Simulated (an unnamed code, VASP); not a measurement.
# Rb4O: VASP beside the unnamed code

```xyz
5
Lattice="-4.2659 4.2659 4.2659 4.2659 -4.2659 4.2659 4.2659 4.2659 -4.2659" Properties=species:S:1:pos:R:3 pbc="T T T"
Rb    2.7922   -2.7922    2.7922
Rb    1.4737    1.4737    1.4737
Rb    2.7922    2.7922   -2.7922
Rb   -2.7922    2.7922    2.7922
O     0.0000    0.0000    0.0000
```

Alike in both runs: functional PBE; k mesh 6 × 6 × 6; occupations gaussian, width 0.1 eV; no spin polarisation.

The unnamed code relaxed the structure, and its values are those at the end. VASP's run is a single point on that final structure, the one shown.

|  | VASP | unnamed code |
| --- | --- | --- |
| version | VASP 6.6.1 | unnamed code |
| potentials or method | VASP PAW PBE potentials, release 64 (Rb_sv, O) | scalar-relativistic, plane waves, PAW |
| plane-wave cutoff (eV) | 520 | 420 |
| valence electrons in the cell | 42 | 42 |

The unnamed code gave:

| Item | Value |
| --- | --- |
| gap on the k mesh at the Fermi level (eV) | none |
| pressure (GPa) | 0.2 |
| rms of the force components (eV/Å) | 0.002 |

Estimate VASP's values.

gap on the k mesh at the Fermi level (eV): none; pressure (GPa): 0.2; rms of the force components (eV/Å): 0.012.

A gap of «none» marks a metal or a gap that the smearing closes. The unnamed code's warnings: stress scf threshold loose.

How long it took:

|  | VASP | unnamed code |
| --- | --- | --- |
| wall time | not given | 68 s |
| run on | 1 core | 1 thread |
| processor | Intel Xeon Platinum 8488C (Sapphire Rapids) | Arm Neoverse N1 |
| launch command | `mpirun -np 1 vasp_std > vasp.out` | `dft run input.yaml --threads 1 --pin off --max-ram 2560MiB --backend cpu --events-out ev --progress --plain --runs-dir out` |

Each time is that of a single run on a shared host, so it is rough. The unnamed code's time covers its whole relaxation, of 3 steps. The unnamed code was a development build. These times show the scale of the cost.
